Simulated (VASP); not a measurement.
# Al15N15O (a cell with a defect): single point with PBE

The system is Al15N15O (a cell with a defect).

```
Al O N
1.0
     6.25951    0.00000    0.00000
    -3.12976    5.42090    0.00000
     0.00000    0.00000   10.03481
Al O N
15 1 15
Cartesian
  1.5547 1.0437 2.5863
  1.5853 0.9052 7.5300
  -0.0181 1.8117 10.0074
  0.0780 3.5590 2.5613
  -1.5458 4.5077 5.0453
  0.0074 3.6532 7.5099
  -1.5667 4.5262 10.1210
  4.6788 0.8693 2.4548
  3.0903 1.8124 4.9891
  4.6917 0.9072 7.4677
  3.1464 1.8053 10.0105
  3.0501 3.5486 2.5448
  1.6002 4.4770 5.0324
  3.1499 3.6236 7.5244
  1.5693 4.5214 9.9986
  1.6283 0.8110 4.4706
  -0.0488 1.7745 1.8542
  1.5546 0.9094 9.4329
  0.0294 1.8289 7.0967
  0.0113 3.7962 4.4189
  -1.5605 4.5357 1.9836
  -0.0206 3.6359 9.4223
  -1.5493 4.5343 6.9339
  4.4771 0.7508 4.3212
  3.1762 1.7744 1.8309
  4.6832 0.9044 9.3591
  3.1358 1.8104 6.8954
  3.1757 3.6304 4.4779
  1.5765 4.5196 1.8198
  3.1369 3.6248 9.4154
  1.5988 4.5153 6.9331
```

| Item | Value |
| --- | --- |
| Program | VASP 6.6.1 |
| Task | single point |
| Functional | PBE |
| Potentials or basis | VASP PAW PBE potentials, release 64 (Al, O, N) |
| Cutoff | 520 eV |
| k mesh | 1 × 1 × 1, shifted |
| Occupations | gaussian, width 0.01 eV |
| Spin | collinear spin |
| Fixed moment | 3 μB |
| Dipole correction | no |
| Charge | -1 |
| Further INCAR settings | LREAL = Auto; ALGO = Normal; EDIFF = 1e-06; NBANDS = 88; NELECT = 127.0 |

The largest force is 0.329 eV/Å. The net moment is 3.00 μB per cell, the site moments are Al +0.04, -0.00, +0.01, +0.02, +0.00, -0.01 (each value once); O +0.08; N +0.05, +0.04, +0.40, +0.39, +0.01, +0.00, +0.38, +0.06 (each value once) μB and the valence electrons inside the program's atomic spheres are Al 0.76, 0.83, 0.81, 0.79, 0.84, 0.82, 0.80, 0.78, 0.85 (each value once); O 5.12; N 3.85, 3.84, 3.75, 3.78, 3.77, 3.87, 3.76, 3.86 (each value once).

Forces on the atoms (eV/Å):
```
Al   0.031 -0.052  0.070
Al   0.188 -0.113  0.000
Al  -0.073  0.001  0.067
Al   0.043 -0.114 -0.123
Al  -0.213  0.194 -0.003
Al   0.085 -0.012  0.049
Al  -0.121  0.086  0.035
Al   0.172 -0.058  0.028
Al  -0.141 -0.001 -0.103
Al   0.098 -0.035 -0.026
Al  -0.165  0.086  0.003
Al   0.100 -0.007  0.048
Al   0.152  0.021  0.145
Al   0.144 -0.098  0.016
Al  -0.046  0.050  0.015
O    0.100 -0.115 -0.010
N   -0.090  0.073  0.019
N    0.206 -0.080 -0.083
N   -0.287  0.023 -0.044
N   -0.023 -0.197  0.097
N   -0.178  0.015 -0.049
N    0.123 -0.077 -0.027
N   -0.092  0.066  0.059
N    0.161  0.273  0.090
N   -0.065  0.054 -0.214
N    0.131 -0.049  0.036
N   -0.172  0.078  0.051
N    0.010 -0.068 -0.117
N   -0.054  0.093  0.065
N    0.158 -0.128 -0.036
N   -0.186  0.091 -0.059
```

Wall time 6.5 min on 1 thread of Intel(R) Xeon(R) 6975P-C (Granite Rapids), on a shared host, peak memory 0.7 GiB.

Caveat: the k points lie up to 0.58 Å⁻¹ apart; the cell carries a net charge on a neutralising background, which shifts energy and pressure; the moment is held away from its start; the total moment is fixed, so each spin has its own Fermi level and the state may be an excited one.
